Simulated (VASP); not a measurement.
# ZrAg4Se3 (P4/mmm) in VASP: relaxation of cell and atoms with PBE

Aim: the relaxation of cell and atoms of ZrAg4Se3 with PBE.

Everything below comes from runs of VASP 6.6.1. Logs are shortened: lines on timing, memory, paths and dates and some standing lists are left out, and cuts for length are marked.

## (1) The cell of the first run

It takes space group P4/mmm (No. 123, tetragonal). Conventional cell: a = 4.185 Å, b = 4.185 Å, c = 10.586 Å, α = 90.00°, β = 90.00°, γ = 90.00°. Within 4.9 Å of Zr (site symmetry 4/mmm) lie 8 Se at 3.74 Å and 4 Zr at 4.18 Å and 8 Ag at 4.21 Å. Ag (site symmetry 2mm) has 4 Se at 2.50 to 2.66 Å and 5 Ag at 2.96 to 3.28 Å within 3.3 Å. Se (site symmetry 4mm) has 4 Ag at 2.50 Å within 3.3 Å. Within 3.5 Å of Se (site symmetry 4/mmm) lie 8 Ag at 2.66 Å.

The cell was generated, and may not be a known phase.

## (2) Relaxation of cell and atoms, PBE

Contents of INCAR:

```
  PREC = Accurate
  ENCUT = 500
  EDIFF = 1E-7
  ISMEAR = 0
  SIGMA = 0.15
  LREAL = False
  LASPH = True
  NELM = 120
  ALGO = Normal
  ISIF = 3
  LWAVE = False
  LCHARG = False
  GGA = PE
  IBRION = 2
  NSW = 36
  EDIFFG = -0.08
  GGA_COMPAT = False
  NELMIN = 4
```

Contents of KPOINTS:

```
regular mesh
0
Gamma
  3 3 1
```

Contents of POSCAR:

```
ZrAg4Se3
1.0
    4.1849141500      0.0000000000      0.0000000000
    0.0000000000      4.1849141500      0.0000000000
    0.0000000000      0.0000000000     10.5862141600
Zr Ag Se
1 4 3
Direct
    0.0000000000      0.0000000000      0.5000000000
    0.0000000000      0.5000000000      0.1548700000
    0.5000000000      0.0000000000      0.1548700000
    0.0000000000      0.5000000000      0.8451300000
    0.5000000000      0.0000000000      0.8451300000
    0.5000000000      0.5000000000      0.2837300000
    0.5000000000      0.5000000000      0.7162700000
    0.0000000000      0.0000000000      0.0000000000
```

Potentials or basis: VASP PAW PBE potentials, release 64 (Zr_sv, Ag, Se).

Started as:

```bash
> cat potpaw_PBE.64/Zr_sv/POTCAR potpaw_PBE.64/Ag/POTCAR potpaw_PBE.64/Se/POTCAR > POTCAR
> mpirun -np 1 vasp_std > vasp.out
```

OUTCAR:

```text
PREC = Accurate
   ENCUT = 500
   EDIFF = 1E-7
   ISMEAR = 0
   LREAL = False
   LASPH = True
   NELM = 120
   ISIF = 3
   GGA = PE
   IBRION = 2
   NSW = 36
   EDIFFG = -0.08
   NELMIN = 4

 ion  position               nearest neighbor table
   1  0.000  0.000  0.500-
   2  0.000  0.500  0.155-   6 2.50   6 2.50   8 2.66   8 2.66   3 2.96   3 2.96   3 2.96   3 2.96
                             4 3.28
   3  0.500  0.000  0.155-   6 2.50   6 2.50   8 2.66   8 2.66   2 2.96   2 2.96   2 2.96   2 2.96
                             5 3.28
   4  0.000  0.500  0.845-   7 2.50   7 2.50   8 2.66   8 2.66   5 2.96   5 2.96   5 2.96   5 2.96
                             2 3.28
   5  0.500  0.000  0.845-   7 2.50   7 2.50   8 2.66   8 2.66   4 2.96   4 2.96   4 2.96   4 2.96
                             3 3.28
   6  0.500  0.500  0.284-   2 2.50   3 2.50   3 2.50   2 2.50
   7  0.500  0.500  0.716-   4 2.50   5 2.50   5 2.50   4 2.50
   8  0.000  0.000  0.000-   2 2.66   3 2.66   4 2.66   5 2.66   2 2.66   4 2.66   3 2.66   5 2.66

  LATTYP: Found a simple tetragonal cell.
 ALAT       =     4.1849141500
 C/A-ratio  =     2.5296132204

  Lattice vectors:

 A1 = (   4.1849141500,   0.0000000000,   0.0000000000)
 A2 = (   0.0000000000,   4.1849141500,   0.0000000000)
 A3 = (   0.0000000000,   0.0000000000,  10.5862141600)

Analysis of symmetry for initial positions (statically):
=====================================================================
 Subroutine PRICEL returns:
 Original cell was already a primitive cell.

 Routine SETGRP: Setting up the symmetry group for a
 simple tetragonal supercell.

 Subroutine GETGRP returns: Found 16 space group operations
 (whereof 16 operations were pure point group operations)
 out of a pool of 16 trial point group operations.

The static configuration has the point symmetry D_4h.

Analysis of symmetry for dynamics (positions and initial velocities):
=====================================================================
 Subroutine PRICEL returns:
 Original cell was already a primitive cell.

 Routine SETGRP: Setting up the symmetry group for a
 simple tetragonal supercell.

 Subroutine GETGRP returns: Found 16 space group operations
 (whereof 16 operations were pure point group operations)
 out of a pool of 16 trial point group operations.

The dynamic configuration has the point symmetry D_4h.

 Subroutine INISYM returns: Found 16 space group operations
 (whereof 16 operations are pure point group operations),
 and found     1 'primitive' translations

----------------------------------------------------------------------------------------

                                     Primitive cell

  volume of cell :     185.4017

  direct lattice vectors                    reciprocal lattice vectors
     4.184914150  0.000000000  0.000000000     0.238953528  0.000000000  0.000000000
     0.000000000  4.184914150  0.000000000     0.000000000  0.238953528  0.000000000
     0.000000000  0.000000000 10.586214160     0.000000000  0.000000000  0.094462476

  length of vectors
     4.184914150  4.184914150 10.586214160     0.238953528  0.238953528  0.094462476

  position of ions in fractional coordinates (direct lattice)
     0.000000000  0.000000000  0.500000000
     0.000000000  0.500000000  0.154870000
     0.500000000  0.000000000  0.154870000
     0.000000000  0.500000000  0.845130000
     0.500000000  0.000000000  0.845130000
     0.500000000  0.500000000  0.283730000
     0.500000000  0.500000000  0.716270000
     0.000000000  0.000000000  0.000000000

  ion indices of the primitive-cell ions
   primitive index   ion index
                 1           1
                 2           2
                 3           3
                 4           4
                 5           5
                 6           6
                 7           7
                 8           8

----------------------------------------------------------------------------------------

 KPOINTS: regular mesh

Automatic generation of k-mesh.
 Grid dimensions read from file:
 generate k-points for:    3    3    1

 Generating k-lattice:

  Cartesian coordinates                     Fractional coordinates (reciprocal lattice)
     0.079651176  0.000000000  0.000000000     0.333333333  0.000000000  0.000000000
     0.000000000  0.079651176  0.000000000     0.000000000  0.333333333  0.000000000
     0.000000000  0.000000000  0.094462476     0.000000000  0.000000000  1.000000000

  Length of vectors
     0.079651176  0.079651176  0.094462476

  Shift w.r.t. Gamma in fractional coordinates (k-lattice)
     0.000000000  0.000000000  0.000000000

 Subroutine IBZKPT returns following result:
 ===========================================

 Found      3 irreducible k-points:

 Following reciprocal coordinates:
            Coordinates               Weight
  0.000000  0.000000  0.000000      1.000000
  0.333333  0.000000  0.000000      4.000000
  0.333333  0.333333  0.000000      4.000000
   k-points           NKPTS =      3   k-points in BZ     NKDIM =      3   number of bands    NBANDS=     44
   number of dos      NEDOS =    301   number of ions     NIONS =      8
   total plane-waves  NPLWV =  81920
   dimension x,y,z NGX =    32 NGY =   32 NGZ =   80
   dimension x,y,z NGXF=    64 NGYF=   64 NGZF=  160
   ions per type =               1   4   3
   NGX,Y,Z   is equivalent  to a cutoff of  12.71, 12.71, 12.56 a.u.
   NGXF,Y,Z  is equivalent  to a cutoff of  25.42, 25.42, 25.13 a.u.
 SYSTEM =  unknown system
   PREC   = accura    normal or accurate (medium, high low for compatibility)
   ISTART =      0    job   : 0-new  1-cont  2-samecut
   ICHARG =      2    charge: 1-file 2-atom 10-const
   ISPIN  =      1    spin polarized calculation?
   LNONCOLLINEAR =      F non collinear calculations
   LSORBIT =      F    spin-orbit coupling
   LASPH  =      T    aspherical Exc in radial PAW
   ENCUT  =  500.0 eV  36.75 Ry    6.06 a.u.   7.63  7.63 19.30*2*pi/ulx,y,z
   NELM   =    120;   NELMIN=  4; NELMDL= -5     # of ELM steps
   EDIFF  = 0.1E-06   stopping-criterion for ELM
   LREAL  =      F    real-space projection
   EDIFFG = -.8E-01   stopping-criterion for IOM
   NSW    =     36    number of steps for IOM
   IBRION =      2    ionic relax: 0-MD 1-quasi-New 2-CG
   NFREE  =      1    steps in history (QN), initial steepest desc. (CG)
   ISIF   =      3    stress and relaxation
   ISYM   =      2    0-nonsym 1-usesym 2-fastsym
   POTIM  = 0.5000    time-step for ionic-motion
   TEBEG  =    0.0;   TEEND  =   0.0 temperature during run
   PSTRESS=    0.0 pullay stress
   NELECT =      74.0000    total number of electrons
   NUPDOWN=      -1.0000    fix difference up-down
   EMIN   =  10.00;   EMAX   =-10.00  energy-range for DOS
   EFERMI =   0.00;   METHOD = LEGACY
   ISMEAR =     0;   SIGMA  =   0.15  broadening in eV -4-tet -1-fermi 0-gaus
   EFERMI_NEDOS =   21; number of points for ismear=-14 and -15
   IALGO  =     38    algorithm
   IMIX   =      4    mixing-type and parameters
     AMIX     =   0.40;   BMIX     =  1.00
     AMIX_MAG =   1.60;   BMIX_MAG =  1.00
  volume/ion in A,a.u.               =      23.18       156.39
  Fermi-wavevector in a.u.,A,eV,Ry     =   1.205353  2.277786 19.767566  1.452875
  Thomas-Fermi vector in A             =   2.341051
   LORBIT       =      0    0 simple, 1 ext, 2 COOP (PROOUT), +10 PAW based schemes
   GGA     = PE    functional components
   LHFCALC =     F    Hartree Fock is set to
   AEXX    =    0.0000 exact exchange contribution
   IVDW    =     0    specifies the selected vdW correction
   LEPSILON=     F    determine dielectric tensor
   LRPA    =     F    only Hartree local field effects (RPA)
 conjugate gradient relaxation of ions
 non-spin polarized calculation
 Gauss-broadening in eV      SIGMA  =   0.15
  energy-cutoff  :      500.00
  volume of cell :      185.40
 maximum number of plane-waves:      4719
 NGX is ok and might be reduce to    30

--------------------------------------- Ionic step        1  -------------------------------------------

 number of electron      74.0000030 magnetization

 Free energy of the ion-electron system (eV)
  ---------------------------------------------------
  ext. energy  EPLUGINS =         0.00000000
  ---------------------------------------------------
  free energy    TOTEN  =       -26.32255283 eV

  energy without entropy =      -26.25269419  energy(sigma->0) =      -26.28762351

------------------------ aborting loop because EDIFF is reached ----------------------------------------

  FORCE on cell =-STRESS in cart. coord.  units (eV):
  Direction    XX          YY          ZZ          XY          YZ          ZX
  --------------------------------------------------------------------------------------
  -------------------------------------------------------------------------------------
  Total        9.5720566      9.5720566      6.0813381      0.0000000      0.0000000     -0.0000000
  in kB       82.7183875     82.7183875     52.5528109      0.0000000      0.0000000     -0.0000000
  external PRESSURE =      72.6631953 kB  Pullay stress =       0.0000000 kB
[... 107 lines left out ...]
  FREE ENERGIE OF THE ION-ELECTRON SYSTEM (eV)
  ---------------------------------------------------
  free  energy   TOTEN  =       -27.4541258658 eV

  energy  without entropy=      -27.3895921211  energy(sigma->0) =      -27.42185899

 E-fermi :   4.9736     XC(G=0):  -9.8063

 val. band max:        4.9489298856   @ k =   0.3333   0.3333   0.0000
 cond. band min:       4.9839157511   @ k =   0.0000   0.0000   0.0000
 fundamental gap:      0.0349858654
 Fermi energy:         4.9736005854

 k-point     1 :       0.0000    0.0000    0.0000
  band No.  band energies     occupation
      1     -45.9902      2.00000
      2     -23.9762      2.00000
      3     -23.8743      2.00000
      4     -23.8743      2.00000
      5      -8.7541      2.00000
      6      -8.0894      2.00000
[... 130 lines left out ...]
     43       7.6189      0.00000
     44       8.1189      0.00000

[... ionic steps 4 to 14 ...]

--------------------------------------- Ionic step       15  -------------------------------------------

 number of electron      73.9999996 magnetization

------------------------ aborting loop because EDIFF is reached ----------------------------------------

  FORCE on cell =-STRESS in cart. coord.  units (eV):
  Direction    XX          YY          ZZ          XY          YZ          ZX
  --------------------------------------------------------------------------------------
  -------------------------------------------------------------------------------------
  Total       -0.7895577     -0.7895577     -0.5293980      0.0000000     -0.0000000      0.0000000
  in kB       -7.4852617     -7.4852617     -5.0188635      0.0000000     -0.0000000      0.0000000
  external PRESSURE =      -6.6631289 kB  Pullay stress =       0.0000000 kB
[... 69 lines left out ...]
  energy  without entropy=      -30.9816602123  energy(sigma->0) =      -30.99692215

--------------------------------------- Ionic step       17  -------------------------------------------

 number of electron      73.9999974 magnetization

 Free energy of the ion-electron system (eV)
  ---------------------------------------------------
  ext. energy  EPLUGINS =         0.00000000
  ---------------------------------------------------
  free energy    TOTEN  =       -31.01361231 eV

  energy without entropy =      -30.98330061  energy(sigma->0) =      -30.99845646

 E-fermi :   6.5317     XC(G=0): -10.7641

 val. band max:        6.4597021979   @ k =   0.3333   0.0000   0.0000
 cond. band min:       7.0969283966   @ k =   0.0000   0.0000   0.0000
 fundamental gap:      0.6372261986
 Fermi energy:         6.5317155754

 k-point     1 :       0.0000    0.0000    0.0000
  band No.  band energies     occupation
      1     -43.8350      2.00000
      2     -21.8399      2.00000
      3     -21.7258      2.00000
      4     -21.7258      2.00000
      5      -7.8021      2.00000
      6      -6.6395      2.00000
[... 165 lines left out ...]
  FREE ENERGIE OF THE ION-ELECTRON SYSTEM (eV)
  ---------------------------------------------------
  free  energy   TOTEN  =       -31.0136123075 eV

  energy  without entropy=      -30.9833006082  energy(sigma->0) =      -30.99845646

 reached required accuracy - stopping structural energy minimisation
```

It took 11 min on 1 thread of Intel Xeon 8481C, shared host; peak memory 0.29 GiB.

What came out:

```yaml
Free_energy: -31.0136 eV
Relaxed_volume: 20.86 Å³/atom
Relaxed_cell: a = 3.846 Å, b = 3.846 Å, c = 11.285 Å, α = 90.00°, β = 90.00°, γ = 90.00°
Space_group_after_relaxing_to_0.1_Å: P4/mmm (No. 123)
Energy_gained_by_relaxing: 586.4 meV/atom
Ionic_steps: 17
Pressure_after_relaxing: 0.2 GPa
Largest_force_after_relaxing: 0.051 eV/Å
Band_gap_on_the_k_mesh: zero (bands 37 and 38 overlap by 0.32 eV)
```

Forces on the atoms (eV/Å):
```
Zr   0.000  0.000  0.000
Ag   0.000  0.000  0.051
Ag   0.000  0.000  0.051
Ag   0.000  0.000 -0.051
Ag   0.000  0.000 -0.051
Se   0.000  0.000  0.034
Se   0.000  0.000 -0.034
Se   0.000  0.000  0.000
```

The path:
```tsv
step	energy change (eV)	largest force (eV/Å)	pressure (GPa)	volume (Å³)
1	0.0000	4.1392	7.27	185.40
2	-1.0982	1.5003	-5.01	215.03
3	-1.1316	1.8156	-3.68	209.67
4	-1.8281	1.8355	-3.38	199.91
5	-3.2322	1.1066	1.38	172.41
6	-3.8021	0.9601	0.69	170.45
7	-3.9278	1.8281	1.00	168.90
8	-4.4658	1.1590	-0.30	169.98
9	-4.5911	0.7277	-0.34	170.31
10	-4.5919	0.7621	-0.37	170.30
11	-4.6421	0.4045	-0.14	169.03
12	-4.6675	0.2136	0.42	167.10
13	-4.6678	0.2163	0.35	167.28
14	-4.6796	0.1590	-0.28	168.32
15	-4.6817	0.1219	-0.67	169.00
16	-4.6896	0.0804	-0.18	167.75
17	-4.6911	0.0507	0.16	166.92
```

Final structure:
```yaml
crystal:
  lattice:
    - [3.84583, 0.00000, 0.00000]
    - [0.00000, 3.84583, 0.00000]
    - [0.00000, 0.00000, 11.28541]
  atoms:
    - { symbol: Zr, position: [0.00000, 0.00000, 0.50000] }
    - { symbol: Ag, position: [0.00000, 0.50000, 0.18126] }
    - { symbol: Ag, position: [0.50000, 0.00000, 0.18126] }
    - { symbol: Ag, position: [0.00000, 0.50000, 0.81874] }
    - { symbol: Ag, position: [0.50000, 0.00000, 0.81874] }
    - { symbol: Se, position: [0.50000, 0.50000, 0.37347] }
    - { symbol: Se, position: [0.50000, 0.50000, 0.62653] }
    - { symbol: Se, position: [0.00000, 0.00000, 0.00000] }
```

Caveat: the k points lie up to 0.56 Å⁻¹ apart in the final cell; the relaxation stopped at a loose force limit of 0.08 eV/Å, so its end isn't a converged minimum.

The gap in the log of VASP goes by the Fermi energy; the results here count the filled bands.